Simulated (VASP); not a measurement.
# FeCo2Sb2Se2 (P1) in VASP: single point with PBE+U

Aim: the single point of FeCo2Sb2Se2 with PBE+U.

Everything below comes from runs of VASP 6.6.1. Logs are shortened: lines on timing, memory, paths and dates and some standing lists are left out, and cuts for length are marked.

**1. The cell of the first run**

The typed cell holds 7 atoms: a = 5.202 Å, b = 6.249 Å, c = 3.838 Å, α = 90.86°, β = 89.57°, γ = 88.60°.

**2. Single point, PBE+U, collinear spin, ferromagnetic start**

POSCAR

```
FeCo2Sb2Se2
1.0
    5.2020330000      0.0636310000      0.0197600000
    0.0764140000      6.2480960000     -0.0469170000
    0.0146310000     -0.0289260000      3.8383280000
Co Sb Se Fe
2 2 2 1
Direct
    0.2457320000      0.9610830000      0.0153780000
    0.7115620000      0.4936420000      0.5475820000
    0.0211370000      0.3711050000      0.0821850000
    0.9408710000      0.8750420000      0.4234350000
    0.3922670000      0.6031750000      0.0279130000
    0.5122210000      0.0948370000      0.5220700000
    0.6432910000      0.2746980000      0.9995160000
```

INCAR.step1

```
SYSTEM = FeCo2Sb2Se2
ALGO = Normal
EDIFF = 1E-6
ENCUT = 520
GGA = PE
ISIF = 2
ISMEAR = -1
ISPIN = 2
LASPH = .TRUE.
LCHARG = .TRUE.
LDAU = .TRUE.
LDAUJ = 0 0 0 0
LDAUL = 2 -1 -1 2
LDAUPRINT = 1
LDAUTYPE = 2
LDAUU = 2.93 0 0 4.16
LMAXMIX = 4
LREAL = .FALSE.
LWAVE = .FALSE.
MAGMOM = 3 3 0 0 0 0 4
NBANDS = 37
NELECT = 47.0
NELM = 150
PREC = Accurate
SIGMA = 0.085
```

KPOINTS.step1

```
Automatic mesh
0
Gamma
  4 3 5
  0.5 0 0.5
```

INCAR.step2

```
SYSTEM = FeCo2Sb2Se2
ALGO = Normal
EDIFF = 1E-6
ENCUT = 520
GGA = PE
ICHARG = 11
ISIF = 2
ISMEAR = -5
ISPIN = 2
LASPH = .TRUE.
LCHARG = .FALSE.
LDAU = .TRUE.
LDAUJ = 0 0 0 0
LDAUL = 2 -1 -1 2
LDAUPRINT = 1
LDAUTYPE = 2
LDAUU = 2.93 0 0 4.16
LMAXMIX = 4
LORBIT = 10
LREAL = .FALSE.
LWAVE = .FALSE.
MAGMOM = 3 3 0 0 0 0 4
NBANDS = 37
NEDOS = 2001
NELECT = 47.0
NELM = 150
PREC = Accurate
SIGMA = 0.085
```

KPOINTS.step2

```
k-points
0
G
  6 5 8
  0 0 0
```

Potentials or basis: VASP PAW PBE potentials, release 64 (Co, Sb, Se, Fe).

The run is started by

```
$ cat potpaw_PBE.64/Co/POTCAR potpaw_PBE.64/Sb/POTCAR potpaw_PBE.64/Se/POTCAR potpaw_PBE.64/Fe/POTCAR > POTCAR
$ cp INCAR.step1 INCAR
$ cp KPOINTS.step1 KPOINTS
$ mpirun -np 1 vasp_std > vasp.out
$ cp INCAR.step2 INCAR
$ cp KPOINTS.step2 KPOINTS
$ mpirun -np 1 vasp_std > vasp.out
```

OUTCAR:

```text
SYSTEM = FeCo2Sb2Se2
   EDIFF = 1E-6
   ENCUT = 520
   GGA = PE
   ICHARG = 11
   ISIF = 2
   ISMEAR = -5
   ISPIN = 2
   LASPH = .TRUE.
   LORBIT = 10
   LREAL = .FALSE.
   NELECT = 47.0
   NELM = 150
   PREC = Accurate

 ion  position               nearest neighbor table
   1  0.246  0.961  0.015-   4 2.30   5 2.35   6 2.50   6 2.54   3 2.80   4 2.83   7 2.88
   2  0.712  0.494  0.548-   7 2.26   3 2.50   7 2.52   5 2.55   5 2.69   6 2.72   3 2.73   4 2.74

   3  0.021  0.371  0.082-   7 2.10   5 2.45   2 2.50   2 2.73   1 2.80   7 3.29   4 3.41   4 3.42

   4  0.941  0.875  0.423-   1 2.30   6 2.61   2 2.74   1 2.83   5 3.22   7 3.35   3 3.41   3 3.42

   5  0.392  0.603  0.028-   1 2.35   7 2.41   3 2.45   2 2.55   2 2.69   4 3.22
   6  0.512  0.095  0.522-   7 2.25   7 2.42   1 2.50   1 2.54   4 2.61   2 2.72
   7  0.643  0.275  1.000-   3 2.10   6 2.25   2 2.26   5 2.41   6 2.42   2 2.52   1 2.88   3 3.29
                             4 3.35

  LATTYP: Found a triclinic cell.
 ALAT       =     8.2280397396
 B/A-ratio  =     1.8948933230
 C/A-ratio  =     0.7829306836
 COS(alpha) =     0.0005553540
 COS(beta)  =     0.5295608201
 COS(gamma) =     0.8350311102

  Lattice vectors:

 A1 = (   5.2784470000,   6.3117270000,  -0.0271570000)
 A2 = (   5.3841230000,  12.5019710000,   7.6025820000)
 A3 = (   5.1874020000,   0.0925570000,  -3.8185680000)

Analysis of symmetry for initial positions (statically):
=====================================================================
 Subroutine PRICEL returns:
 Original cell was already a primitive cell.

 Routine SETGRP: Setting up the symmetry group for a
 triclinic supercell.

 Subroutine GETGRP returns: Found  1 space group operations
 (whereof  1 operations were pure point group operations)
 out of a pool of  2 trial point group operations.

The static configuration has the point symmetry C_1 .

Analysis of symmetry for dynamics (positions and initial velocities):
=====================================================================
 Subroutine PRICEL returns:
 Original cell was already a primitive cell.

 Routine SETGRP: Setting up the symmetry group for a
 triclinic supercell.

 Subroutine GETGRP returns: Found  1 space group operations
 (whereof  1 operations were pure point group operations)
 out of a pool of  2 trial point group operations.

The dynamic configuration has the point symmetry C_1 .

Analysis of structural, dynamic, and magnetic symmetry:
=====================================================================
 Subroutine PRICEL returns:
 Original cell was already a primitive cell.

 Routine SETGRP: Setting up the symmetry group for a
 triclinic supercell.

 Subroutine GETGRP returns: Found  1 space group operations
 (whereof  1 operations were pure point group operations)
 out of a pool of  2 trial point group operations.

The overall configuration has the point symmetry C_1 .

 Subroutine INISYM returns: Found  1 space group operations
 (whereof  1 operations are pure point group operations),
 and found     1 'primitive' translations

----------------------------------------------------------------------------------------

                                     Primitive cell

  volume of cell :     124.7288

  direct lattice vectors                    reciprocal lattice vectors
[... 101 lines left out ...]
   EDIFFG = 0.1E-04   stopping-criterion for IOM
   NSW    =      0    number of steps for IOM
   IBRION =     -1    ionic relax: 0-MD 1-quasi-New 2-CG
   NFREE  =      0    steps in history (QN), initial steepest desc. (CG)
   ISIF   =      2    stress and relaxation
   ISYM   =      2    0-nonsym 1-usesym 2-fastsym
   POTIM  = 0.5000    time-step for ionic-motion
   TEBEG  =    0.0;   TEEND  =   0.0 temperature during run
   PSTRESS=    0.0 pullay stress
   NELECT =      47.0000    total number of electrons
   NUPDOWN=      -1.0000    fix difference up-down
   EMIN   =  10.00;   EMAX   =-10.00  energy-range for DOS
   EFERMI =   0.00;   METHOD = LEGACY
   ISMEAR =    -5;   SIGMA  =   0.09  broadening in eV -4-tet -1-fermi 0-gaus
   EFERMI_NEDOS =   21; number of points for ismear=-14 and -15
   IALGO  =     38    algorithm
   IMIX   =      4    mixing-type and parameters
     AMIX     =   0.40;   BMIX     =  1.00
     AMIX_MAG =   1.60;   BMIX_MAG =  1.00
  volume/ion in A,a.u.               =      17.82       120.24
  Fermi-wavevector in a.u.,A,eV,Ry     =   1.182457  2.234519 19.023715  1.398204
  Thomas-Fermi vector in A             =   2.318710
   LORBIT       =     10    0 simple, 1 ext, 2 COOP (PROOUT), +10 PAW based schemes
 LDA+U is selected, type is set to LDAUTYPE =  2
   angular momentum for each species LDAUL =     2   -1   -1    2
   U (eV)           for each species LDAUU =   2.9  0.0  0.0  4.2
   J (eV)           for each species LDAUJ =   0.0  0.0  0.0  0.0
   GGA     = PE    functional components
   LHFCALC =     F    Hartree Fock is set to
   AEXX    =    0.0000 exact exchange contribution
   IVDW    =     0    specifies the selected vdW correction
   LEPSILON=     F    determine dielectric tensor
   LRPA    =     F    only Hartree local field effects (RPA)
 spin polarized calculation
 Fermi weights with tetrahedron method with Bloechl corrections
  energy-cutoff  :      520.00
  volume of cell :      124.73
 maximum number of plane-waves:      3378

atom =   1  type =  1  l = 2

 onsite density matrix

spin component  1
[... 83 lines left out ...]
  o =  0.1014  v =  0.0000  0.0000  0.0000  0.0000  0.0000  0.1636 -0.4276 -0.2391  0.7739 -0.3665      0.0000  0.0000  0.0000  0.0000  0.0000  0.0000  0.0000  0.0000  0.0000  0.0000
  o =  0.1611  v =  0.0000  0.0000  0.0000  0.0000  0.0000  0.3740 -0.1710  0.8118  0.2380  0.3393      0.0000  0.0000  0.0000  0.0000  0.0000  0.0000  0.0000  0.0000  0.0000  0.0000
  o =  0.1902  v =  0.0000  0.0000  0.0000  0.0000  0.0000 -0.8840 -0.3056  0.3360  0.0972 -0.0519      0.0000  0.0000  0.0000  0.0000  0.0000  0.0000  0.0000  0.0000  0.0000  0.0000
  o =  0.4670  v =  0.0000  0.0000  0.0000  0.0000  0.0000  0.1761 -0.8305 -0.1352 -0.5066  0.0661      0.0000  0.0000  0.0000  0.0000  0.0000  0.0000  0.0000  0.0000  0.0000  0.0000
  o =  0.8928  v =  0.0000  0.0000  0.0000  0.0000  0.0000 -0.1444 -0.0692 -0.3906  0.2800  0.8622      0.0000  0.0000  0.0000  0.0000  0.0000  0.0000  0.0000  0.0000  0.0000  0.0000
  o =  0.9291  v = -0.1946 -0.3340 -0.4774 -0.1338  0.7776  0.0000  0.0000  0.0000  0.0000  0.0000      0.0000  0.0000  0.0000  0.0000  0.0000  0.0000  0.0000  0.0000  0.0000  0.0000
  o =  0.9363  v =  0.3280 -0.6036 -0.0071 -0.6638 -0.2957  0.0000  0.0000  0.0000  0.0000  0.0000      0.0000  0.0000  0.0000  0.0000  0.0000  0.0000  0.0000  0.0000  0.0000  0.0000
  o =  0.9468  v =  0.8839 -0.0657 -0.0838  0.4035  0.2110  0.0000  0.0000  0.0000  0.0000  0.0000      0.0000  0.0000  0.0000  0.0000  0.0000  0.0000  0.0000  0.0000  0.0000  0.0000
  o =  0.9547  v =  0.2702  0.7124 -0.1023 -0.6052  0.2067  0.0000  0.0000  0.0000  0.0000  0.0000      0.0000  0.0000  0.0000  0.0000  0.0000  0.0000  0.0000  0.0000  0.0000  0.0000
  o =  0.9589  v = -0.0128  0.1109 -0.8686  0.1114 -0.4697  0.0000  0.0000  0.0000  0.0000  0.0000      0.0000  0.0000  0.0000  0.0000  0.0000  0.0000  0.0000  0.0000  0.0000  0.0000

 number of electron      47.0000004 magnetization       5.7773670

 Free energy of the ion-electron system (eV)
  ---------------------------------------------------
  ext. energy  EPLUGINS =         0.00000000
  ---------------------------------------------------
  free energy    TOTEN  =       -35.66387718 eV

  energy without entropy =      -35.66387718  energy(sigma->0) =      -35.66387718

 E-fermi :   7.7751     XC(G=0): -10.9113

 val. band max:        7.9113601503   @ k =   0.5000   0.4000   0.5000
 cond. band min:       7.7126698733   @ k =   0.3333   0.4000   0.2500
 fundamental gap:     -0.1986902769
 Fermi energy:         7.7751457344

 spin component 1

 k-point     1 :       0.0000    0.0000    0.0000
  band No.  band energies     occupation
      1      -7.2553      1.00000
      2      -6.1433      1.00000
      3      -2.1616      1.00000
      4      -1.4904      1.00000
      5       0.9973      1.00000
      6       1.1467      1.00000
[... 1817 lines left out ...]
     34      14.0441      0.00000
     35      14.5638      0.00000

 [... further k-points ...]

 [bands above 35 left out]

------------------------ aborting loop because EDIFF is reached ----------------------------------------

  FORCE on cell =-STRESS in cart. coord.  units (eV):
  Direction    XX          YY          ZZ          XY          YZ          ZX
  --------------------------------------------------------------------------------------
  -------------------------------------------------------------------------------------
  Total       13.4684138     -1.1066610     -1.2468126      5.3560049     -0.1982726     -0.5625869
  in kB      173.0056551    -14.2153793    -16.0156664     68.7994267     -2.5468690     -7.2265904
  external PRESSURE =      47.5915365 kB  Pullay stress =       0.0000000 kB

 VOLUME and BASIS-vectors are now :
 -----------------------------------------------------------------------------
  energy-cutoff  :      520.00
  volume of cell :      124.73
      direct lattice vectors                 reciprocal lattice vectors
     5.202033000  0.063631000  0.019760000     0.192264219 -0.002357021 -0.000750639
     0.076414000  6.248096000 -0.046917000    -0.001962724  0.160081876  0.001213874
     0.014631000 -0.028926000  3.838328000    -0.001013782  0.001968861  0.260548808

 POSITION                                       TOTAL-FORCE (eV/Angst)
 -----------------------------------------------------------------------------------
      1.35197      6.02013      0.01879         0.539287      1.551195     -1.298447
      3.74730      3.11376      2.09270        -0.600555      0.891473     -0.866945
      0.13952      2.31767      0.29846         6.132034      0.543445      0.362640
      4.96750      5.51497      1.60282        -0.892665     -1.684746      2.120750
      2.08709      3.79285      0.08659         1.520303      1.698246     -0.173076
      2.67948      0.61004      2.00955        -0.896550     -0.905567     -0.831991
      3.38204      1.72836      3.83629        -5.801853     -2.094046      0.687070
 -----------------------------------------------------------------------------------
    total drift:                               -0.005296     -0.004888     -0.002446

  FREE ENERGIE OF THE ION-ELECTRON SYSTEM (eV)
  ---------------------------------------------------
  free  energy   TOTEN  =       -35.6638771755 eV

  energy  without entropy=      -35.6638771755  energy(sigma->0) =      -35.66387718

 total charge

# of ion       s       p       d       tot
------------------------------------------
    1        0.375   0.402   7.482   8.258
    2        0.390   0.403   7.380   8.173
    3        1.167   1.269   0.096   2.532
    4        1.197   1.123   0.056   2.376
    5        1.459   2.329   0.072   3.860
    6        1.457   2.350   0.080   3.887
    7        0.475   0.585   6.504   7.564
--------------------------------------------------
tot          6.522   8.460  21.670  36.651

 magnetization (x)

# of ion       s       p       d       tot
------------------------------------------
    1        0.017   0.003   1.365   1.385
    2        0.005  -0.009   1.744   1.740
    3        0.005  -0.126  -0.003  -0.125
    4        0.013  -0.132   0.001  -0.118
    5        0.013  -0.014   0.003   0.002
    6        0.015   0.028   0.005   0.047
    7        0.028   0.026   2.908   2.962
--------------------------------------------------
tot          0.096  -0.225   6.023   5.894
```

It took 11 min on 1 thread of Intel Xeon Platinum 8559C (Emerald Rapids), shared host; peak memory 0.92 GiB.

What came out:

* Net moment: 5.78 μB per cell
* Site moments: Co +1.39, +1.74; Sb -0.12; Se +0.00, +0.05; Fe +2.96 μB
* Valence electrons inside the program's atomic spheres: Co 8.26, 8.17; Sb 2.53, 2.38; Se 3.86, 3.89; Fe 7.56

Eigenvalues of the final occupation matrices:
```csv
site,spin,trace,eigenvalues
site 1 d,1,4.44,0.84 0.88 0.90 0.91 0.92
site 1 d,2,3.07,0.17 0.36 0.82 0.84 0.88
site 2 d,1,4.58,0.89 0.91 0.92 0.93 0.93
site 2 d,2,2.83,0.16 0.23 0.77 0.80 0.86
site 7 d,1,4.73,0.93 0.94 0.95 0.95 0.96
site 7 d,2,1.81,0.10 0.16 0.19 0.47 0.89
```

Caveat: the cell carries a net charge on a neutralising background, which shifts energy and pressure; the cell is charged against a uniform background, so pressure and absolute levels hang on convention; spin-orbit coupling is left out, which moves the levels of the heavy elements. The state reached can hang on the start; a lower one may exist.
